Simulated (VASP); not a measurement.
Input of a VASP 6.6.1 run:

File INCAR:

```
PREC = Accurate
ENCUT = 600
EDIFF = 1E-6
ISMEAR = -1
SIGMA = 0.05
LREAL = False
LASPH = True
NELM = 200
ALGO = Normal
ISIF = 2
LWAVE = False
LCHARG = False
ISPIN = 2
MAGMOM = 6
LORBIT = 11
LMAXMIX = 6
GGA = PS
NBANDS = 20
GGA_COMPAT = False
```

KPOINTS

```
regular mesh
0
Gamma
  6 6 6
```

File POSCAR:

```
Tb
1.0
    0.0000000000      2.4153846829      2.4153846829
    2.4153846829      0.0000000000      2.4153846829
    2.4153846829      2.4153846829      0.0000000000
Tb
1
Direct
    0.0000000000      0.0000000000      0.0000000000
```

Potentials or basis: VASP PAW PBE potentials, release 64 (Tb).

Command:

```sh
$ cat potpaw_PBE.64/Tb/POTCAR > POTCAR
$ mpirun -np 1 vasp_std > vasp.out
```

(1) Estimate the site moments.

(2) Estimate the net moment.

(3) Predict the pressure.

Results:

(1) Tb +5.77 μB.

(2) 5.95 μB per cell.

(3) 0.2 GPa.

Caveat: the k points lie up to 0.38 Å⁻¹ apart; the magnetic or orbital state may not be the lowest; the PAW data sets were made with another functional, which shifts forces and pressure a little.

Time and hardware: the PBEsol single point behind this took 41 s (wall time) on one MPI rank of Intel Xeon 8481C. The host was shared with other jobs, which can slow a run.
